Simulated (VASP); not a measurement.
# CmTe (P6_3mc) in VASP: a series of runs, part 2 of 2

VASP 6.6.1.

**3. Single point, PBE, collinear spin**

This run uses another cell than the first one, of 43.39 Å³/atom.

Input file INCAR:

```
SYSTEM = CmTe
ALGO = Normal
EDIFF = 1E-7
ENCUT = 520
GGA = PE
ISIF = 2
ISMEAR = 0
ISPIN = 2
LASPH = .True.
LCHARG = .False.
LMAXMIX = 6
LORBIT = 11
LREAL = .False.
LWAVE = .False.
MAGMOM = 7 7 0 0
NBANDS = 36
NELM = 150
PREC = Accurate
SIGMA = 0.05
```

Input file KPOINTS:

```
k-points
0
Gamma
  4 4 4
  0 0 0
```

Input file POSCAR:

```
CmTe
1.0
    4.9645492008      0.0000000000      0.0000000000
   -2.4822746005      4.2994257262      0.0000000000
    0.0000000000      0.0000000000      8.1307853563
Cm Te
2 2
Direct
    0.6666666667      0.3333333333      0.0000000000
    0.3333333333      0.6666666667      0.5000000000
    0.6666666667      0.3333333333      0.6252000000
    0.3333333333      0.6666666667      0.1252000000
```

Potentials or basis: VASP PAW PBE potentials, release 64 (Cm, Te).

The run is started by

```sh
$ cat potpaw_PBE.64/Cm/POTCAR potpaw_PBE.64/Te/POTCAR > POTCAR
$ mpirun -np 1 vasp_std > vasp.out
```

OUTCAR:

```text
SYSTEM = CmTe
   EDIFF = 1E-7
   ENCUT = 520
   GGA = PE
   ISIF = 2
   ISMEAR = 0
   ISPIN = 2
   LASPH = .True.
   LORBIT = 11
   LREAL = .False.
   NELM = 150
   PREC = Accurate

 ion  position               nearest neighbor table
   1  0.667  0.333  0.000-   4 3.04   4 3.04   4 3.04   3 3.05
   2  0.333  0.667  0.500-   3 3.04   3 3.04   3 3.04   4 3.05
   3  0.667  0.333  0.625-   2 3.04   2 3.04   2 3.04   1 3.05
   4  0.333  0.667  0.125-   1 3.04   1 3.04   1 3.04   2 3.05

  LATTYP: Found a hexagonal cell.
 ALAT       =     4.9645492008
 C/A-ratio  =     1.6377691161

  Lattice vectors:

 A1 = (   4.9645492008,   0.0000000000,   0.0000000000)
 A2 = (  -2.4822746005,   4.2994257262,   0.0000000000)
 A3 = (   0.0000000000,   0.0000000000,   8.1307853563)

Analysis of symmetry for initial positions (statically):
=====================================================================
 Subroutine PRICEL returns:
 Original cell was already a primitive cell.

 Routine SETGRP: Setting up the symmetry group for a
 hexagonal supercell.

 Subroutine GETGRP returns: Found 12 space group operations
 (whereof  6 operations were pure point group operations)
 out of a pool of 24 trial point group operations.

The static configuration has the point symmetry C_3v.
 The point group associated with its full space group is C_6v.

Analysis of symmetry for dynamics (positions and initial velocities):
=====================================================================
 Subroutine PRICEL returns:
 Original cell was already a primitive cell.

 Routine SETGRP: Setting up the symmetry group for a
 hexagonal supercell.

 Subroutine GETGRP returns: Found 12 space group operations
[... 156 lines left out ...]
  ---------------------------------------------------
  free energy    TOTEN  =       -44.42171901 eV

  energy without entropy =      -44.41013751  energy(sigma->0) =      -44.41592826

 E-fermi :   5.7894     XC(G=0):  -8.3632

 val. band max:        5.7886885205   @ k =   0.0000   0.0000   0.2500
 cond. band min:       5.7930885392   @ k =   0.2500  -0.0000   0.5000
 fundamental gap:      0.0044000187
 Fermi energy:         5.7893508110

 spin component 1

 k-point     1 :       0.0000    0.0000    0.0000
  band No.  band energies     occupation
      1     -47.1406      1.00000
      2     -47.1402      1.00000
      3     -17.1554      1.00000
      4     -17.0988      1.00000
      5     -17.0988      1.00000
      6     -17.0897      1.00000
[... 457 lines left out ...]
     35       6.9670      0.00000
     36       6.9670      0.00000
 Fermi energy:         5.7893508110

 spin component 2

 k-point     1 :       0.0000    0.0000    0.0000
  band No.  band energies     occupation
      1     -43.4471      1.00000
      2     -43.4465      1.00000
      3     -14.4517      1.00000
      4     -14.3409      1.00000
      5     -14.3409      1.00000
      6     -14.3355      1.00000
[... 457 lines left out ...]
     35       8.2484      0.00000
     36       8.2484      0.00000

------------------------ aborting loop because EDIFF is reached ----------------------------------------

  FORCE on cell =-STRESS in cart. coord.  units (eV):
  Direction    XX          YY          ZZ          XY          YZ          ZX
  --------------------------------------------------------------------------------------
  -------------------------------------------------------------------------------------
  Total        0.3899413      0.3899413      0.8055522     -0.0000000      0.0000000      0.0000000
  in kB        3.5998717      3.5998717      7.4367216     -0.0000000      0.0000000      0.0000000
  external PRESSURE =       4.8788217 kB  Pullay stress =       0.0000000 kB

 VOLUME and BASIS-vectors are now :
 -----------------------------------------------------------------------------
  energy-cutoff  :      520.00
  volume of cell :      173.55
      direct lattice vectors                 reciprocal lattice vectors
     4.964549201  0.000000000  0.000000000     0.201428158  0.116294601  0.000000000
    -2.482274600  4.299425726  0.000000000     0.000000000  0.232589202  0.000000000
     0.000000000  0.000000000  8.130785356     0.000000000  0.000000000  0.122989349

 POSITION                                       TOTAL-FORCE (eV/Angst)
 -----------------------------------------------------------------------------------
      2.48227      1.43314      0.00000        -0.000000      0.000000     -0.089867
     -0.00000      2.86628      4.06539        -0.000000     -0.000000     -0.089867
      2.48227      1.43314      5.08337         0.000000     -0.000000      0.089867
     -0.00000      2.86628      1.01797         0.000000     -0.000000      0.089867
 -----------------------------------------------------------------------------------
    total drift:                                0.000000     -0.000000      0.000315

  FREE ENERGIE OF THE ION-ELECTRON SYSTEM (eV)
  ---------------------------------------------------
  free  energy   TOTEN  =       -44.4217190063 eV

  energy  without entropy=      -44.4101375149  energy(sigma->0) =      -44.41592826

 total charge

# of ion       s       p       d       f       tot
--------------------------------------------------
    1        2.163   6.256   0.651   7.128  16.197
    2        2.163   6.256   0.651   7.128  16.197
    3        1.345   2.130   0.028   0.000   3.503
    4        1.345   2.130   0.028   0.000   3.503
--------------------------------------------------
tot          7.015  16.772   1.358  14.256  39.401

 magnetization (x)

# of ion       s       p       d       f       tot
--------------------------------------------------
    1        0.040  -0.100   0.302   6.573   6.814
    2        0.040  -0.100   0.302   6.573   6.814
    3       -0.008  -0.078   0.023   0.000  -0.063
    4       -0.008  -0.078   0.023   0.000  -0.063
--------------------------------------------------
tot          0.063  -0.357   0.649  13.146  13.502
```

OSZICAR:

```text
N       E                     dE             d eps       ncg     rms          rms(c)
DAV:   1     0.421314769265E+03    0.42131E+03   -0.20460E+04  1728   0.141E+03
DAV:   2     0.445026995327E+02   -0.37681E+03   -0.35090E+03  2072   0.337E+02
[... 40 lines left out ...]
DAV:  43    -0.444217269812E+02   -0.25201E-04   -0.89760E-05  2444   0.101E-01    0.442E-02
DAV:  44    -0.444217221705E+02    0.48107E-05   -0.21104E-05  2696   0.301E-02    0.332E-02
DAV:  45    -0.444217205716E+02    0.15989E-05   -0.42568E-06  2848   0.165E-02    0.230E-02
DAV:  46    -0.444217189650E+02    0.16066E-05   -0.31951E-06  2656   0.190E-02    0.172E-02
DAV:  47    -0.444217191016E+02   -0.13657E-06   -0.10637E-06  2340   0.708E-03    0.157E-02
DAV:  48    -0.444217190063E+02    0.95318E-07   -0.11565E-07  1384   0.279E-03
   1 F= -.44421719E+02 E0= -.44415928E+02  d E =-.115815E-01  mag=    14.9195
```

Run time: 6.9 min. Hardware: 1 thread of Intel Xeon 6975P-C (Granite Rapids), shared host; peak memory 0.43 GiB.

Results:

- Free energy: -44.4217 eV
- Pressure: 0.5 GPa
- Largest force: 0.090 eV/Å
- Net moment: 14.92 μB per cell
- Site moments: Cm +6.81; Te -0.06 μB
- Valence electrons inside the program's atomic spheres: Cm 16.20; Te 3.50

Forces on the atoms (eV/Å):
```
Cm   0.000  0.000 -0.090
Cm   0.000  0.000 -0.090
Te   0.000  0.000  0.090
Te   0.000  0.000  0.090
```

Stress tensor (GPa, compression positive):
```
0.36 0.00 0.00
0.00 0.36 0.00
0.00 0.00 0.74
```

Levels at points of the mesh, in eV from the Fermi level:
Spin up:
```csv
k point,band 28,band 29,band 30,band 31,band 32,band 33,band 34,band 35
"(0.00, 0.00, 0.00)",-3.16,-3.09,-3.09,-0.58,0.18,0.18,0.38,1.22
"(0.50, 0.00, 0.00)",-3.08,-3.00,-2.82,-0.60,-0.36,0.38,0.82,0.97
"(0.00, 0.00, 0.50)",-3.16,-3.16,-3.16,0.77,0.77,0.77,0.77,0.81
"(0.50, 0.00, 0.50)",-3.05,-2.97,-2.97,-0.07,-0.07,0.55,0.55,1.21
```
Spin down:
| k point | band 14 | band 15 | band 16 | band 17 | band 18 | band 19 |
| --- | --- | --- | --- | --- | --- | --- |
| (0.00, 0.00, 0.00) | -3.53 | -3.33 | -3.33 | -0.53 | 0.03 | 0.08 |
| (0.50, 0.00, 0.00) | -3.38 | -3.33 | -3.03 | 0.05 | 0.05 | 0.10 |
| (0.00, 0.00, 0.50) | -3.45 | -3.45 | -3.45 | -0.10 | -0.10 | 0.18 |
| (0.50, 0.00, 0.50) | -3.23 | -3.19 | -3.19 | 0.04 | 0.04 | 0.11 |

Caveat: the k points lie up to 0.37 Å⁻¹ apart; the magnetic or orbital state may not be the lowest; spin-orbit coupling is left out, which moves the levels of the heavy elements.

**4. Single point, PBE, collinear spin (40.46 Å³/atom)**

Input file INCAR:

```
ALGO = Normal ; EDIFF = 1E-6
ENCUT = 520 ; GGA = PE
ISIF = 2 ; ISMEAR = 0
ISPIN = 2 ; LASPH = True
LCHARG = False ; LMAXMIX = 6
LORBIT = 11 ; LREAL = False
LWAVE = False ; MAGMOM = 7.51 7.51 0 0
NBANDS = 36 ; NELM = 150
PREC = Accurate ; SIGMA = 0.05
```

Input file KPOINTS:

```
k-points
0
Gamma
  4 4 4
```

Input file POSCAR:

```
CmTe
1.0
    4.4325494471      0.0000000001      0.0000000000
   -2.2162747237      3.8387004247      0.0000000000
    0.0000000000      0.0000000000      9.5121748715
Cm Te
2 2
Direct
    0.6666666667      0.3333333333     -0.0264481052
    0.3333333333      0.6666666667      0.4735518948
    0.6666666667      0.3333333333      0.6516481052
    0.3333333333      0.6666666667      0.1516481052
```

The run is started by

```sh
$ cat potpaw_PBE.64/Cm/POTCAR potpaw_PBE.64/Te/POTCAR > POTCAR
$ mpirun -np 1 vasp_std > vasp.out
```

Run time: 11 min. Hardware: 1 thread of Intel Xeon 6975P-C (Granite Rapids), shared host; peak memory 0.41 GiB.

The run converged. Its results:

```
Free energy                                           : -44.6686 eV
Pressure                                              : -0.5 GPa
Largest force                                         : 0.030 eV/Å
Net moment                                            : 15.82 μB per cell
Site moments                                          : Cm +7.08; Te -0.05 μB
Valence electrons inside the program's atomic spheres : Cm 16.09; Te 3.48
```

Forces in eV/Å, atoms in the order of the input:
```
Cm   0.000  0.000 -0.030
Cm   0.000  0.000 -0.030
Te   0.000  0.000  0.030
Te   0.000  0.000  0.030
```

Levels at points of the mesh, in eV from the Fermi level:
Spin up:
| k point | band 28 | band 29 | band 30 | band 31 | band 32 | band 33 | band 34 | band 35 | band 36 |
| --- | --- | --- | --- | --- | --- | --- | --- | --- | --- |
| (0.00, 0.00, 0.00) | -2.38 | -1.97 | -1.97 | -0.83 | 0.14 | 0.80 | 0.80 | 1.52 | 1.52 |
| (0.50, 0.00, 0.00) | -3.07 | -2.74 | -1.99 | -0.65 | -0.43 | 0.62 | 1.39 | 1.84 | 2.06 |
| (0.00, 0.00, 0.50) | -2.20 | -2.20 | -2.20 | 0.07 | 0.07 | 1.09 | 1.09 | 1.09 | 1.09 |
| (0.50, 0.00, 0.50) | -3.07 | -2.39 | -2.39 | -0.43 | -0.43 | 0.73 | 0.73 | 2.46 | 2.46 |
Spin down:
| k point | band 13 | band 14 | band 15 | band 16 | band 17 | band 18 | band 19 | band 20 |
| --- | --- | --- | --- | --- | --- | --- | --- | --- |
| (0.00, 0.00, 0.00) | -2.37 | -2.37 | -2.13 | -2.13 | -0.32 | 0.05 | 0.08 | 0.15 |
| (0.50, 0.00, 0.00) | -2.99 | -2.97 | -2.61 | -2.22 | 0.10 | 0.14 | 0.17 | 0.18 |
| (0.00, 0.00, 0.50) | -2.26 | -2.26 | -2.26 | -2.26 | -0.06 | -0.06 | 0.12 | 0.12 |
| (0.50, 0.00, 0.50) | -3.01 | -3.01 | -2.43 | -2.43 | 0.14 | 0.14 | 0.17 | 0.17 |

Caveat: the k points lie up to 0.41 Å⁻¹ apart; the magnetic or orbital state may not be the lowest; spin-orbit coupling is left out, which moves the levels of the heavy elements.

**5. The runs side by side**

| cell | k mesh | gap on the mesh (eV) | pressure (GPa) | moment (μB) | largest force (eV/Å) |
| --- | --- | --- | --- | --- | --- |
| a = 4.432, b = 4.432, c = 9.513 Å, angles 90.0, 90.0, 120.0°, 4 atoms, atomic positions A | 10 × 10 × 4 | none | -0.3 | 15.72 | 0.05 |
| a = 4.965, b = 4.965, c = 8.131 Å, angles 90.0, 90.0, 120.0°, 4 atoms, atomic positions B | 4 × 4 × 4 | none | 0.5 | 14.92 | 0.09 |
| a = 4.433, b = 4.433, c = 9.512 Å, angles 90.0, 90.0, 120.0°, 4 atoms, atomic positions C | 4 × 4 × 4 | none | -0.5 | 15.82 | 0.03 |

Alike in all rows: task single point; level PBE; potentials or basis VASP PAW PBE potentials, release 64 (Cm, Te); spin collinear; cutoff (eV) 520; smearing gaussian 0.05 eV.

Caveats: some runs use coarse meshes; the magnetic or orbital state may not be the lowest; spin-orbit coupling is left out, which moves the levels of the heavy elements.

Total energies depend on the potentials used, so only differences within one code and one set of settings carry meaning.

The gap in the log of VASP goes by the Fermi energy; the results here count the filled bands.